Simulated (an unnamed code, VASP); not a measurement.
**Two plane-wave programs on Au**

```
Au
1.0
     2.82750    0.00000    0.00000
    -1.41375    2.44869    0.00000
     0.00000    0.00000    4.63600
Au
2
Direct
  0.33333 0.66667 0.75000
  0.66667 0.33333 0.25000
```

Change from the starting cell: strain -0.025 along x and y, -0.050 along z, atoms carried along.

Alike in both runs: task single point; functional PBEsol; k mesh 18 × 18 × 10; occupations gaussian, width 0.15 eV; no spin polarisation.

|  | VASP | unnamed code |
| --- | --- | --- |
| version | VASP 6.6.1 | unnamed code |
| potentials or method | VASP PAW PBE potentials, release 64 (Au) | scalar-relativistic, plane waves, PAW |
| plane-wave cutoff (eV) | 520 | 420 |
| valence electrons in the cell | 22 | 38 |

|  | VASP | unnamed code | unnamed code less VASP |
| --- | --- | --- | --- |
| gap on the k mesh at the Fermi level (eV) | none | none | - |
| pressure (GPa) | 11.8 | 12.1 | +0.35 |
| traceless stress, the component that is largest in VASP (GPa) | 1.58 | 1.60 | +0.024 |

VASP's potentials were made for PBE, not for PBEsol. A gap of «none» marks a metal or a gap that the smearing closes. VASP's potentials hold 22 valence electrons a cell and the unnamed code's 38, so a difference there can come from the potentials and not from the codes.

Spin-orbit coupling is off throughout.

Run times:

- unnamed code: 6.8 s of wall time on 1 thread of an Arm Neoverse V1, started by `dft run input.yaml --threads 1 --pin off --max-ram 2560MiB --backend cpu --events-out ev --progress --plain --runs-dir out`.

Each time is that of a single run on a host shared with other jobs, which can slow it. A time includes anything else that the run computed. The unnamed code was a development build.
